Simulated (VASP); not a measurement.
# AsS5 (F-43m) in VASP: a series of runs

The runs below take AsS5 through single point, relaxation of cell and atoms, with PBE.

All numbers are computed with VASP 6.6.1; they aren't measurements. Logs are shortened: lines on timing, memory, paths and dates and some standing lists are left out, and cuts for length are marked.

## 1. The cell of the first run

The structure is cubic, space group F-43m (No. 216). The conventional cell has a = 7.463 Å, b = 7.463 Å, c = 7.463 Å, α = 90.00°, β = 90.00°, γ = 90.00°. Within 4.1 Å of As (site symmetry -43m) lie 16 S at 3.12 to 3.23 Å. S (site symmetry 3m) has 9 S at 2.43 to 3.07 Å and 3 As at 3.12 Å within 3.2 Å. Within 4.0 Å of S (site symmetry -43m) lie 12 S at 3.07 Å and 4 As at 3.23 Å.

## 2. Single point, PBE

Input file INCAR:

```
PREC = Accurate
ENCUT = 500
EDIFF = 1E-6
ISMEAR = 0
SIGMA = 0.1
LREAL = F
LASPH = T
NELM = 120
ALGO = Normal
ISIF = 2
LWAVE = F
LCHARG = F
GGA = PE
NBANDS = 26
GGA_COMPAT = F
```

Input file KPOINTS:

```
Automatic mesh
0
Gamma
  10 10 10
```

Input file POSCAR:

```
AsS5
1.0
    0.0000000000      3.7314751071      3.7314751071
    3.7314751071      0.0000000000      3.7314751071
    3.7314751071      3.7314751071      0.0000000000
As S
1 5
Direct
    0.0000000000      0.0000000000      0.0000000000
    0.1540887417      0.6153037528      0.6153037528
    0.6153037528      0.1540887417      0.6153037528
    0.2500000000      0.2500000000      0.2500000000
    0.6153037528      0.6153037528      0.1540887417
    0.6153037528      0.6153037528      0.6153037528
```

Potentials or basis: VASP PAW PBE potentials, release 64 (As, S).

Run with:

```
$ cat potpaw_PBE.64/As/POTCAR potpaw_PBE.64/S/POTCAR > POTCAR
$ mpirun -np 1 vasp_std > vasp.out
```

OUTCAR:

```text
PREC = Accurate
   ENCUT = 500
   EDIFF = 1E-6
   ISMEAR = 0
   LREAL = F
   LASPH = T
   NELM = 120
   ISIF = 2
   GGA = PE

 ion  position               nearest neighbor table
   1  0.000  0.000  0.000-
   2  0.154  0.615  0.615-   3 2.43   5 2.43   6 2.43
   3  0.615  0.154  0.615-   2 2.43   5 2.43   6 2.43
   4  0.250  0.250  0.250-
   5  0.615  0.615  0.154-   2 2.43   3 2.43   6 2.43
   6  0.615  0.615  0.615-   2 2.43   3 2.43   5 2.43

  LATTYP: Found a face centered cubic cell.
 ALAT       =     7.4629502142

  Lattice vectors:

 A1 = (   0.0000000000,   3.7314751071,   3.7314751071)
 A2 = (   3.7314751071,   0.0000000000,   3.7314751071)
 A3 = (   3.7314751071,   3.7314751071,   0.0000000000)

Analysis of symmetry for initial positions (statically):
=====================================================================
 Subroutine PRICEL returns:
 Original cell was already a primitive cell.

 Routine SETGRP: Setting up the symmetry group for a
 face centered cubic supercell.

 Subroutine GETGRP returns: Found 24 space group operations
 (whereof 24 operations were pure point group operations)
 out of a pool of 48 trial point group operations.

The static configuration has the point symmetry T_d .

Analysis of symmetry for dynamics (positions and initial velocities):
=====================================================================
 Subroutine PRICEL returns:
 Original cell was already a primitive cell.

 Routine SETGRP: Setting up the symmetry group for a
 face centered cubic supercell.

 Subroutine GETGRP returns: Found 24 space group operations
 (whereof 24 operations were pure point group operations)
 out of a pool of 48 trial point group operations.

The dynamic configuration has the point symmetry T_d .

 Subroutine INISYM returns: Found 24 space group operations
 (whereof 24 operations are pure point group operations),
 and found     1 'primitive' translations

----------------------------------------------------------------------------------------

                                     Primitive cell

  volume of cell :     103.9134

  direct lattice vectors                    reciprocal lattice vectors
     0.000000000  3.731475107  3.731475107    -0.133995266  0.133995266  0.133995266
     3.731475107  0.000000000  3.731475107     0.133995266 -0.133995266  0.133995266
     3.731475107  3.731475107  0.000000000     0.133995266  0.133995266 -0.133995266

  length of vectors
     5.277102704  5.277102704  5.277102704     0.232086609  0.232086609  0.232086609

  position of ions in fractional coordinates (direct lattice)
     0.000000000  0.000000000  0.000000000
     0.154088742  0.615303753  0.615303753
     0.615303753  0.154088742  0.615303753
     0.250000000  0.250000000  0.250000000
     0.615303753  0.615303753  0.154088742
     0.615303753  0.615303753  0.615303753

  ion indices of the primitive-cell ions
   primitive index   ion index
                 1           1
                 2           2
                 3           3
                 4           4
                 5           5
                 6           6

----------------------------------------------------------------------------------------

 KPOINTS: Automatic mesh

Automatic generation of k-mesh.
 Grid dimensions read from file:
 generate k-points for:   10   10   10

 Generating k-lattice:

  Cartesian coordinates                     Fractional coordinates (reciprocal lattice)
    -0.013399527  0.013399527  0.013399527     0.100000000  0.000000000  0.000000000
     0.013399527 -0.013399527  0.013399527     0.000000000  0.100000000  0.000000000
     0.013399527  0.013399527 -0.013399527     0.000000000  0.000000000  0.100000000

  Length of vectors
     0.023208661  0.023208661  0.023208661

  Shift w.r.t. Gamma in fractional coordinates (k-lattice)
     0.000000000  0.000000000  0.000000000

 Subroutine IBZKPT returns following result:
 ===========================================

 Found     47 irreducible k-points:

 Following reciprocal coordinates:
            Coordinates               Weight
  0.000000  0.000000  0.000000      1.000000
  0.100000  0.000000  0.000000      8.000000
  0.200000  0.000000  0.000000      8.000000
  0.300000  0.000000  0.000000      8.000000
  0.400000  0.000000  0.000000      8.000000
  0.500000  0.000000  0.000000      4.000000
[... 16 lines left out ...]
  0.300000  0.300000  0.000000      6.000000
  0.400000  0.300000  0.000000     24.000000
 [... further k-points ...]
   k-points           NKPTS =     47   k-points in BZ     NKDIM =     47   number of bands    NBANDS=     26
   number of dos      NEDOS =    301   number of ions     NIONS =      6
   total plane-waves  NPLWV =  64000
   dimension x,y,z NGX =    40 NGY =   40 NGZ =   40
   dimension x,y,z NGXF=    80 NGYF=   80 NGZF=   80
   ions per type =               1   5
   NGX,Y,Z   is equivalent  to a cutoff of  12.60, 12.60, 12.60 a.u.
   NGXF,Y,Z  is equivalent  to a cutoff of  25.20, 25.20, 25.20 a.u.
 SYSTEM =  unknown system
   PREC   = accura    normal or accurate (medium, high low for compatibility)
   ISTART =      0    job   : 0-new  1-cont  2-samecut
   ICHARG =      2    charge: 1-file 2-atom 10-const
   ISPIN  =      1    spin polarized calculation?
   LNONCOLLINEAR =      F non collinear calculations
   LSORBIT =      F    spin-orbit coupling
   LASPH  =      T    aspherical Exc in radial PAW
   ENCUT  =  500.0 eV  36.75 Ry    6.06 a.u.   9.62  9.62  9.62*2*pi/ulx,y,z
   NELM   =    120;   NELMIN=  2; NELMDL= -5     # of ELM steps
   EDIFF  = 0.1E-05   stopping-criterion for ELM
   LREAL  =      F    real-space projection
   EDIFFG = 0.1E-04   stopping-criterion for IOM
   NSW    =      0    number of steps for IOM
   IBRION =     -1    ionic relax: 0-MD 1-quasi-New 2-CG
   NFREE  =      0    steps in history (QN), initial steepest desc. (CG)
   ISIF   =      2    stress and relaxation
   ISYM   =      2    0-nonsym 1-usesym 2-fastsym
   POTIM  = 0.5000    time-step for ionic-motion
   TEBEG  =    0.0;   TEEND  =   0.0 temperature during run
   PSTRESS=    0.0 pullay stress
   NELECT =      35.0000    total number of electrons
   NUPDOWN=      -1.0000    fix difference up-down
   EMIN   =  10.00;   EMAX   =-10.00  energy-range for DOS
   EFERMI =   0.00;   METHOD = LEGACY
   ISMEAR =     0;   SIGMA  =   0.10  broadening in eV -4-tet -1-fermi 0-gaus
   EFERMI_NEDOS =   21; number of points for ismear=-14 and -15
   IALGO  =     38    algorithm
   IMIX   =      4    mixing-type and parameters
     AMIX     =   0.40;   BMIX     =  1.00
     AMIX_MAG =   1.60;   BMIX_MAG =  1.00
  volume/ion in A,a.u.               =      17.32       116.87
  Fermi-wavevector in a.u.,A,eV,Ry     =   1.139043  2.152480 17.652471  1.297420
  Thomas-Fermi vector in A             =   2.275747
   LORBIT       =      0    0 simple, 1 ext, 2 COOP (PROOUT), +10 PAW based schemes
   GGA     = PE    functional components
   LHFCALC =     F    Hartree Fock is set to
   AEXX    =    0.0000 exact exchange contribution
   IVDW    =     0    specifies the selected vdW correction
   LEPSILON=     F    determine dielectric tensor
   LRPA    =     F    only Hartree local field effects (RPA)
 non-spin polarized calculation
 Gauss-broadening in eV      SIGMA  =   0.10
  energy-cutoff  :      500.00
  volume of cell :      103.91
 maximum number of plane-waves:      2685
   NGX = 19   NGY = 19   NGZ = 19

 number of electron      34.9999999 magnetization

 Free energy of the ion-electron system (eV)
  ---------------------------------------------------
  ext. energy  EPLUGINS =         0.00000000
  ---------------------------------------------------
  free energy    TOTEN  =       -18.22593930 eV

  energy without entropy =      -18.20099504  energy(sigma->0) =      -18.21346717

 E-fermi :   6.7380     XC(G=0): -10.7726

 val. band max:        6.7357318012   @ k =   0.2000   0.2000   0.0000
 cond. band min:       6.7684945024   @ k =   0.5000   0.3000   0.0000
 fundamental gap:      0.0327627013
 Fermi energy:         6.7379743646

 k-point     1 :       0.0000    0.0000    0.0000
  band No.  band energies     occupation
      1     -10.4300      2.00000
      2      -5.1796      2.00000
      3      -5.1796      2.00000
      4      -5.1796      2.00000
      5      -4.8884      2.00000
      6      -3.4295      2.00000
[... 18 lines left out ...]
     25      12.5311      0.00000
     26      14.6524      0.00000

 k-point     2 :       0.1000    0.0000    0.0000
  band No.  band energies     occupation
      1     -10.3815      2.00000
      2      -5.4974      2.00000
      3      -5.1941      2.00000
      4      -5.1941      2.00000
      5      -4.8315      2.00000
      6      -3.3594      2.00000
[... 18 lines left out ...]
     25      12.8238      0.00000
     26      14.8184      0.00000

 k-point     3 :       0.2000    0.0000    0.0000
  band No.  band energies     occupation
      1     -10.2429      2.00000
      2      -6.0816      2.00000
      3      -5.2313      2.00000
      4      -5.2313      2.00000
      5      -4.8358      2.00000
      6      -3.2882      2.00000
[... 18 lines left out ...]
     25      13.3406      0.00000
     26      15.0328      0.00000

 k-point     4 :       0.3000    0.0000    0.0000
  band No.  band energies     occupation
      1     -10.0400      2.00000
      2      -6.6838      2.00000
      3      -5.2753      2.00000
      4      -5.2753      2.00000
      5      -4.8699      2.00000
      6      -3.3292      2.00000
[... 18 lines left out ...]
     25      13.7568      0.00000
     26      14.7599      0.00000

 k-point     5 :       0.4000    0.0000    0.0000
  band No.  band energies     occupation
      1      -9.8346      2.00000
      2      -7.1538      2.00000
      3      -5.3096      2.00000
      4      -5.3096      2.00000
      5      -4.8942      2.00000
      6      -3.4178      2.00000
[... 18 lines left out ...]
     25      13.3646      0.00000
     26      14.4167      0.00000

 k-point     6 :       0.5000    0.0000    0.0000
  band No.  band energies     occupation
      1      -9.7403      2.00000
      2      -7.3398      2.00000
      3      -5.3223      2.00000
      4      -5.3223      2.00000
      5      -4.9018      2.00000
      6      -3.4595      2.00000
[... 427 lines left out ...]
 k-point    21 :      -0.3000    0.2000    0.0000
  band No.  band energies     occupation
      1      -9.7741      2.00000
      2      -6.9953      2.00000
      3      -6.0115      2.00000
      4      -5.3261      2.00000
      5      -4.5457      2.00000
      6      -3.5316      2.00000
[... 18 lines left out ...]
     25      13.6334      0.00000
     26      14.3289      0.00000

 k-point    22 :      -0.2000    0.2000    0.0000
  band No.  band energies     occupation
      1      -9.9700      2.00000
      2      -6.6371      2.00000
      3      -5.8291      2.00000
      4      -5.2696      2.00000
      5      -4.5975      2.00000
      6      -3.4268      2.00000
[... 18 lines left out ...]
     25      14.2082      0.00000
     26      14.3978      0.00000

 k-point    23 :       0.3000    0.3000    0.0000
  band No.  band energies     occupation
      1      -9.9037      2.00000
      2      -6.7180      2.00000
      3      -5.4416      2.00000
      4      -5.4416      2.00000
      5      -4.9952      2.00000
      6      -3.7934      2.00000
[... 18 lines left out ...]
     25      13.7578      0.00000
     26      14.5908      0.00000

 k-point    24 :       0.4000    0.3000    0.0000
  band No.  band energies     occupation
      1      -9.7378      2.00000
      2      -6.9956      2.00000
      3      -5.6802      2.00000
      4      -5.4820      2.00000
      5      -4.8860      2.00000
      6      -3.9053      2.00000
[... 18 lines left out ...]
     25      13.6995      0.00000
     26      14.9545      0.00000

 [... further k-points ...]

------------------------ aborting loop because EDIFF is reached ----------------------------------------

  FORCE on cell =-STRESS in cart. coord.  units (eV):
  Direction    XX          YY          ZZ          XY          YZ          ZX
  --------------------------------------------------------------------------------------
  -------------------------------------------------------------------------------------
  Total       -0.1250659     -0.1250659     -0.1250659      0.0000000      0.0000000      0.0000000
  in kB       -1.9283150     -1.9283150     -1.9283150      0.0000000      0.0000000      0.0000000
  external PRESSURE =      -1.9283150 kB  Pullay stress =       0.0000000 kB

 VOLUME and BASIS-vectors are now :
 -----------------------------------------------------------------------------
  energy-cutoff  :      500.00
  volume of cell :      103.91
      direct lattice vectors                 reciprocal lattice vectors
     0.000000000  3.731475107  3.731475107    -0.133995266  0.133995266  0.133995266
     3.731475107  0.000000000  3.731475107     0.133995266 -0.133995266  0.133995266
     3.731475107  3.731475107  0.000000000     0.133995266  0.133995266 -0.133995266

 POSITION                                       TOTAL-FORCE (eV/Angst)
 -----------------------------------------------------------------------------------
      0.00000      0.00000      0.00000        -0.000000     -0.000000     -0.000000
      4.59198      2.87097      2.87097        -0.025571      0.025571      0.025571
      2.87097      4.59198      2.87097         0.025571     -0.025571      0.025571
      1.86574      1.86574      1.86574        -0.000000     -0.000000     -0.000000
      2.87097      2.87097      4.59198         0.025571      0.025571     -0.025571
      4.59198      4.59198      4.59198        -0.025571     -0.025571     -0.025571
 -----------------------------------------------------------------------------------
    total drift:                               -0.000000     -0.000000     -0.000000

  FREE ENERGIE OF THE ION-ELECTRON SYSTEM (eV)
  ---------------------------------------------------
  free  energy   TOTEN  =       -18.2259392990 eV

  energy  without entropy=      -18.2009950399  energy(sigma->0) =      -18.21346717
```

Wall time 1.7 min (1 thread of Intel Xeon 6975P-C, shared host); peak memory 0.29 GiB.

What came out:

```
Free energy   : -18.2259 eV
Pressure      : -0.2 GPa
Largest force : 0.044 eV/Å
```

Forces in eV/Å, atoms in the order of the input:
```
As   0.000  0.000  0.000
S   -0.026  0.026  0.026
S    0.026 -0.026  0.026
S    0.000  0.000  0.000
S    0.026  0.026 -0.026
S   -0.026 -0.026 -0.026
```

Levels at points of the mesh, in eV from the Fermi level:
| k point | band 16 | band 17 | band 18 | band 19 | band 20 | band 21 |
| --- | --- | --- | --- | --- | --- | --- |
| (0.00, 0.00, 0.00) | 0.77 | 0.77 | 0.77 | 1.40 | 1.40 | 1.40 |
| (0.50, 0.00, 0.00) | -1.13 | -0.07 | -0.07 | 0.81 | 1.46 | 1.59 |
| (0.50, 0.50, 0.00) | -1.52 | -0.91 | -0.14 | -0.14 | 0.50 | 0.86 |

[end of part 1 of 2]
